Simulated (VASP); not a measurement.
# Ir (Fm-3m) in VASP: relaxation of cell and atoms with PBEsol

Aim: the relaxation of cell and atoms of Ir with PBEsol.

All numbers are computed with VASP 6.6.1; they aren't measurements. Logs are shortened: lines on timing, memory, paths and dates and some standing lists are left out, and cuts for length are marked.

## (1) The cell of the first run

It takes space group Fm-3m (No. 225, cubic). Conventional cell: a = 3.762 Å, b = 3.762 Å, c = 3.762 Å, α = 90.00°, β = 90.00°, γ = 90.00°. Within 3.5 Å of Ir (site symmetry m-3m) lie 12 Ir at 2.66 Å.

## (2) Relaxation of cell and atoms, PBEsol

File INCAR:

```
SYSTEM = Ir
ALGO = Normal
EDIFF = 1E-7
EDIFFG = -0.05
ENCUT = 560
GGA = PS
GGA_COMPAT = .FALSE.
IBRION = 2
ISIF = 3
ISMEAR = 0
LASPH = .TRUE.
LCHARG = .FALSE.
LREAL = .FALSE.
LWAVE = .FALSE.
NELM = 120
NELMIN = 4
NSW = 80
PREC = Accurate
SIGMA = 0.1
```

File KPOINTS:

```
k-points
0
G
  10 10 10
  0 0 0
```

File POSCAR:

```
Ir
1.0
    0.0000000000      1.8809419538      1.8809419538
    1.8809419538      0.0000000000      1.8809419538
    1.8809419538      1.8809419538      0.0000000000
Ir
1
Direct
    0.0000000000      0.0000000000      0.0000000000
```

Potentials or basis: VASP PAW PBE potentials, release 64 (Ir_sv_GW).

Started as:

```bash
cat potpaw_PBE.64/Ir_sv_GW/POTCAR > POTCAR
mpirun -np 1 vasp_std > vasp.out
```

OUTCAR:

```text
SYSTEM = Ir
   EDIFF = 1E-7
   EDIFFG = -0.05
   ENCUT = 560
   GGA = PS
   IBRION = 2
   ISIF = 3
   ISMEAR = 0
   LASPH = .TRUE.
   LREAL = .FALSE.
   NELM = 120
   NELMIN = 4
   NSW = 80
   PREC = Accurate

 ion  position               nearest neighbor table
   1  0.000  0.000  0.000-

  LATTYP: Found a face centered cubic cell.
 ALAT       =     3.7618839076

  Lattice vectors:

 A1 = (   0.0000000000,   1.8809419538,   1.8809419538)
 A2 = (   1.8809419538,   0.0000000000,   1.8809419538)
 A3 = (   1.8809419538,   1.8809419538,   0.0000000000)

Analysis of symmetry for initial positions (statically):
=====================================================================
 Subroutine PRICEL returns:
 Original cell was already a primitive cell.

 Routine SETGRP: Setting up the symmetry group for a
 face centered cubic supercell.

 Subroutine GETGRP returns: Found 48 space group operations
 (whereof 48 operations were pure point group operations)
 out of a pool of 48 trial point group operations.

The static configuration has the point symmetry O_h .

Analysis of symmetry for dynamics (positions and initial velocities):
=====================================================================
 Subroutine PRICEL returns:
 Original cell was already a primitive cell.

 Routine SETGRP: Setting up the symmetry group for a
 face centered cubic supercell.

 Subroutine GETGRP returns: Found 48 space group operations
 (whereof 48 operations were pure point group operations)
 out of a pool of 48 trial point group operations.

The dynamic configuration has the point symmetry O_h .

 Subroutine INISYM returns: Found 48 space group operations
 (whereof 48 operations are pure point group operations),
 and found     1 'primitive' translations

----------------------------------------------------------------------------------------

                                     Primitive cell

  volume of cell :      13.3093

  direct lattice vectors                    reciprocal lattice vectors
     0.000000000  1.880941954  1.880941954    -0.265824258  0.265824258  0.265824258
     1.880941954  0.000000000  1.880941954     0.265824258 -0.265824258  0.265824258
     1.880941954  1.880941954  0.000000000     0.265824258  0.265824258 -0.265824258

  length of vectors
     2.660053621  2.660053621  2.660053621     0.460421121  0.460421121  0.460421121

  position of ions in fractional coordinates (direct lattice)
     0.000000000  0.000000000  0.000000000

  ion indices of the primitive-cell ions
   primitive index   ion index
                 1           1

----------------------------------------------------------------------------------------

 KPOINTS: k-points

Automatic generation of k-mesh.
 Grid dimensions read from file:
 generate k-points for:   10   10   10

 Generating k-lattice:

  Cartesian coordinates                     Fractional coordinates (reciprocal lattice)
    -0.026582426  0.026582426  0.026582426     0.100000000  0.000000000  0.000000000
     0.026582426 -0.026582426  0.026582426     0.000000000  0.100000000  0.000000000
     0.026582426  0.026582426 -0.026582426     0.000000000  0.000000000  0.100000000

  Length of vectors
     0.046042112  0.046042112  0.046042112

  Shift w.r.t. Gamma in fractional coordinates (k-lattice)
     0.000000000  0.000000000  0.000000000

 Subroutine IBZKPT returns following result:
 ===========================================

 Found     47 irreducible k-points:

 Following reciprocal coordinates:
            Coordinates               Weight
  0.000000  0.000000  0.000000      1.000000
  0.100000  0.000000  0.000000      8.000000
  0.200000  0.000000  0.000000      8.000000
  0.300000  0.000000  0.000000      8.000000
  0.400000  0.000000  0.000000      8.000000
  0.500000  0.000000  0.000000      4.000000
[... 16 lines left out ...]
  0.300000  0.300000  0.000000      6.000000
  0.400000  0.300000  0.000000     24.000000
 [... further k-points ...]
   k-points           NKPTS =     47   k-points in BZ     NKDIM =     47   number of bands    NBANDS=     12
   number of dos      NEDOS =    301   number of ions     NIONS =      1
   total plane-waves  NPLWV =  13824
   dimension x,y,z NGX =    24 NGY =   24 NGZ =   24
   dimension x,y,z NGXF=    48 NGYF=   48 NGZF=   48
   ions per type =               1
   NGX,Y,Z   is equivalent  to a cutoff of  15.00, 15.00, 15.00 a.u.
   NGXF,Y,Z  is equivalent  to a cutoff of  30.00, 30.00, 30.00 a.u.
 SYSTEM =  Ir
   PREC   = accura    normal or accurate (medium, high low for compatibility)
   ISTART =      0    job   : 0-new  1-cont  2-samecut
   ICHARG =      2    charge: 1-file 2-atom 10-const
   ISPIN  =      1    spin polarized calculation?
   LNONCOLLINEAR =      F non collinear calculations
   LSORBIT =      F    spin-orbit coupling
   LASPH  =      T    aspherical Exc in radial PAW
   ENCUT  =  560.0 eV  41.16 Ry    6.42 a.u.   5.13  5.13  5.13*2*pi/ulx,y,z
   NELM   =    120;   NELMIN=  4; NELMDL= -5     # of ELM steps
   EDIFF  = 0.1E-06   stopping-criterion for ELM
   LREAL  =      F    real-space projection
   EDIFFG = -.5E-01   stopping-criterion for IOM
   NSW    =     80    number of steps for IOM
   IBRION =      2    ionic relax: 0-MD 1-quasi-New 2-CG
   NFREE  =      1    steps in history (QN), initial steepest desc. (CG)
   ISIF   =      3    stress and relaxation
   ISYM   =      2    0-nonsym 1-usesym 2-fastsym
   POTIM  = 0.5000    time-step for ionic-motion
   TEBEG  =    0.0;   TEEND  =   0.0 temperature during run
   PSTRESS=    0.0 pullay stress
   NELECT =      17.0000    total number of electrons
   NUPDOWN=      -1.0000    fix difference up-down
   EMIN   =  10.00;   EMAX   =-10.00  energy-range for DOS
   EFERMI =   0.00;   METHOD = LEGACY
   ISMEAR =     0;   SIGMA  =   0.10  broadening in eV -4-tet -1-fermi 0-gaus
   EFERMI_NEDOS =   21; number of points for ismear=-14 and -15
   IALGO  =     38    algorithm
   IMIX   =      4    mixing-type and parameters
     AMIX     =   0.40;   BMIX     =  1.00
     AMIX_MAG =   1.60;   BMIX_MAG =  1.00
  volume/ion in A,a.u.               =      13.31        89.82
  Fermi-wavevector in a.u.,A,eV,Ry     =   1.776257  3.356639 42.927580  3.155088
  Thomas-Fermi vector in A             =   2.841887
   LORBIT       =      0    0 simple, 1 ext, 2 COOP (PROOUT), +10 PAW based schemes
   GGA     = PS    functional components
   LHFCALC =     F    Hartree Fock is set to
   AEXX    =    0.0000 exact exchange contribution
   IVDW    =     0    specifies the selected vdW correction
   LEPSILON=     F    determine dielectric tensor
   LRPA    =     F    only Hartree local field effects (RPA)
 conjugate gradient relaxation of ions
 non-spin polarized calculation
 Gauss-broadening in eV      SIGMA  =   0.10
  energy-cutoff  :      560.00
  volume of cell :       13.31
 maximum number of plane-waves:       411
 NGX is ok and might be reduce to    24
   NGX = 11   NGY = 11   NGZ = 11

--------------------------------------- Ionic step        1  -------------------------------------------

 number of electron      17.0000000 magnetization

 Free energy of the ion-electron system (eV)
  ---------------------------------------------------
  ext. energy  EPLUGINS =         0.00000000
  ---------------------------------------------------
  free energy    TOTEN  =       -10.35353095 eV

  energy without entropy =      -10.34817635  energy(sigma->0) =      -10.35085365

------------------------ aborting loop because EDIFF is reached ----------------------------------------

  FORCE on cell =-STRESS in cart. coord.  units (eV):
  Direction    XX          YY          ZZ          XY          YZ          ZX
  --------------------------------------------------------------------------------------
  -------------------------------------------------------------------------------------
  Total        1.8298578      1.8298578      1.8298578      0.0000000     -0.0000000      0.0000000
  in kB      220.2783143    220.2783143    220.2783143      0.0000000     -0.0000000      0.0000000
  external PRESSURE =     220.2783143 kB  Pullay stress =       0.0000000 kB
[... 20 lines left out ...]
  energy  without entropy=      -10.3481763474  energy(sigma->0) =      -10.35085365

--------------------------------------- Ionic step        2  -------------------------------------------

 number of electron      17.0000000 magnetization

 E-fermi :   9.3494     XC(G=0): -13.4935

 val. band max:        9.3442433472   @ k =   0.3000   0.3000   0.0000
 cond. band min:       9.3679774290   @ k =  -0.4000   0.5000   0.1000
 fundamental gap:      0.0237340818
 Fermi energy:         9.3494014502

 k-point     1 :       0.0000    0.0000    0.0000
  band No.  band energies     occupation
      1     -83.1762      2.00000
      2     -39.7432      2.00000
      3     -39.7432      2.00000
      4     -39.7432      2.00000
      5       0.0745      2.00000
      6       6.4076      2.00000
      7       6.4076      2.00000
      8       6.4076      2.00000
      9       8.4057      2.00000
     10       8.4057      2.00000
     11      23.2808      0.00000
     12      27.7497      0.00000
[... 412 lines left out ...]
  energy  without entropy=      -10.3904968110  energy(sigma->0) =      -10.39334675

--------------------------------------- Ionic step        4  -------------------------------------------

 number of electron      17.0000000 magnetization

 Free energy of the ion-electron system (eV)
  ---------------------------------------------------
  ext. energy  EPLUGINS =         0.00000000
  ---------------------------------------------------
  free energy    TOTEN  =       -10.39659959 eV

  energy without entropy =      -10.39092957  energy(sigma->0) =      -10.39376458

 E-fermi :  13.0584     XC(G=0): -14.7862

 val. band max:       13.0373904781   @ k =  -0.3000   0.3000   0.1000
 cond. band min:      13.0757303015   @ k =  -0.4000   0.5000   0.1000
 fundamental gap:      0.0383398234
 Fermi energy:        13.0583611675

 k-point     1 :       0.0000    0.0000    0.0000
  band No.  band energies     occupation
      1     -80.0755      2.00000
      2     -36.4513      2.00000
      3     -36.4513      2.00000
      4     -36.4513      2.00000
      5       1.6744      2.00000
      6       9.0075      2.00000
      7       9.0075      2.00000
      8       9.0075      2.00000
      9      11.7798      2.00000
     10      11.7798      2.00000
     11      26.5245      0.00000
     12      32.1075      0.00000
[... 373 lines left out ...]
  FREE ENERGIE OF THE ION-ELECTRON SYSTEM (eV)
  ---------------------------------------------------
  free  energy   TOTEN  =       -10.3965995915 eV

  energy  without entropy=      -10.3909295668  energy(sigma->0) =      -10.39376458

 reached required accuracy - stopping structural energy minimisation
```

Wall time 32 s (1 thread of AMD EPYC 7R13 (Zen 3), shared host); peak memory 0.12 GiB.

What came out:

```yaml
Free_energy: -10.3966 eV
Relaxed_volume: 13.97 Å³/atom
Relaxed_cell: a = 2.703 Å, b = 2.703 Å, c = 2.703 Å, α = 60.00°, β = 60.00°, γ = 60.00°
Space_group_after_relaxing_to_0.1_Å: Fm-3m (No. 225)
Pressure_after_relaxing: -0.1 GPa
Band_gap_on_the_k_mesh: zero (an odd number of electrons rules out a gap without spin polarisation)
```

Final structure:
```
CELL_PARAMETERS angstrom
0.00000 1.91164 1.91164
1.91164 0.00000 1.91164
1.91164 1.91164 0.00000
ATOMIC_POSITIONS crystal
Ir 0.00000 0.00000 0.00000
```

Caveat: the PAW data sets were made with another functional, which shifts forces and pressure a little; spin-orbit coupling is left out, which moves the levels of the heavy elements.

The gap in the log of VASP goes by the Fermi energy; the results here count the filled bands.